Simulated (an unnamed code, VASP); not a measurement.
## Cr in VASP and in the unnamed code

```
CELL_PARAMETERS angstrom
2.66072 0.00000 0.00000
-1.33036 2.30425 0.00000
0.00000 0.00000 7.57079
ATOMIC_POSITIONS crystal
Cr 0.00000 0.00000 0.00000
Cr 0.33333 0.66667 0.25000
Cr 0.00000 0.00000 0.50000
Cr 0.66667 0.33333 0.75000
```

Alike in both runs: task relaxation of cell and atoms; functional PBE; dispersion D3(BJ); k mesh 18 × 18 × 6; occupations gaussian, width 0.1 eV; no spin polarisation.

```csv
,VASP,unnamed code
version,VASP 6.6.1,unnamed code
potentials or method,"VASP PAW PBE potentials, release 64 (Cr_pv)","scalar-relativistic, plane waves, PAW"
plane-wave cutoff (eV),600,420
valence electrons in the cell,48,56
```

The unnamed code gave:

* gap on the k mesh at the Fermi level, each at its own relaxed structure (eV): none
* relaxed volume (Å³/atom): 11.59
* relaxed length of the cell vector where the two differ most in proportion (Å): 7.467

Problem. Estimate VASP's values.

Solution. gap on the k mesh at the Fermi level, each at its own relaxed structure (eV): none; relaxed volume (Å³/atom): 11.57; relaxed length of the cell vector where the two differ most in proportion (Å): 7.453.

A gap of «none» marks a metal or a gap that the smearing closes. VASP's potentials hold 48 valence electrons a cell and the unnamed code's 56, so a difference there can come from the potentials and not from the codes.

Cost of the runs:

- unnamed code: 75 s of wall time on 1 thread of an Arm Neoverse V2, started by `dft run input.yaml --threads 1 --pin off --max-ram 2560MiB --backend cpu --events-out ev --progress --plain --runs-dir out`.

Each run was timed once on a shared host, so it is rough. The unnamed code's time covers its whole relaxation, of 6 steps. The unnamed code was a development build. These times show the scale of the cost.
